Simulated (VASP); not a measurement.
Here is a VASP 6.6.1 calculation.

The input INCAR:

```
SYSTEM = LiMg
PREC = Accurate ; ENCUT = 600
EDIFF = 1E-6 ; ISMEAR = 1
SIGMA = 0.05 ; LREAL = .False.
LASPH = .True. ; NELM = 100
ALGO = Normal ; ISIF = 8
LWAVE = .False. ; LCHARG = .False.
GGA = CA ; IBRION = 2
NSW = 50 ; EDIFFG = -0.02
```

Contents of KPOINTS:

```
Automatic mesh
0
Gamma
  8 12 8
  0 0 0
```

Contents of POSCAR:

```
LiMg
1.0
    4.9126250000      0.0000000000      0.0000000000
    0.0000000000      3.3402490000      0.0000000000
    0.0000000000      0.0000000000      4.9339590000
Li Mg
2 2
Direct
    0.7500000000      0.0000000000      0.2571170000
    0.2500000000      0.0000000000      0.7428830000
    0.2500000000      0.5000000000      0.2438730000
    0.7500000000      0.5000000000      0.7561270000
```

Potentials or basis: VASP PAW LDA potentials, release 64 (Li_sv, Mg).

Launch:

```bash
$ cat potpaw_LDA.64/Li_sv/POTCAR potpaw_LDA.64/Mg/POTCAR > POTCAR
$ mpirun -np 1 vasp_std > vasp.out
```

Problem. Predict the band gap on the k mesh.

Solution. Zero (bands 5 and 6 overlap by 4.35 eV).

Problem. Estimate the relaxed cell.

Solution. a = 4.792 Å, b = 3.258 Å, c = 4.813 Å, α = 90.00°, β = 90.00°, γ = 90.00°.

Problem. Predict the relaxed volume.

Solution. 18.78 Å³/atom.

Forces in eV/Å, atoms in the order of the input:
```
Li   0.000  0.000 -0.015
Li   0.000  0.000  0.015
Mg   0.000  0.000  0.012
Mg   0.000  0.000 -0.012
```

Caveat: the cutoff is under 1.25 times the usual one of these potentials, so pressure, stress and relaxed cells hold a basis-set (Pulay) error.

Cost: the LDA cell relaxation behind this (4 atoms in its input) took 6.2 min of wall time on one MPI rank of Intel Xeon 8259CL. The host was shared with other jobs.
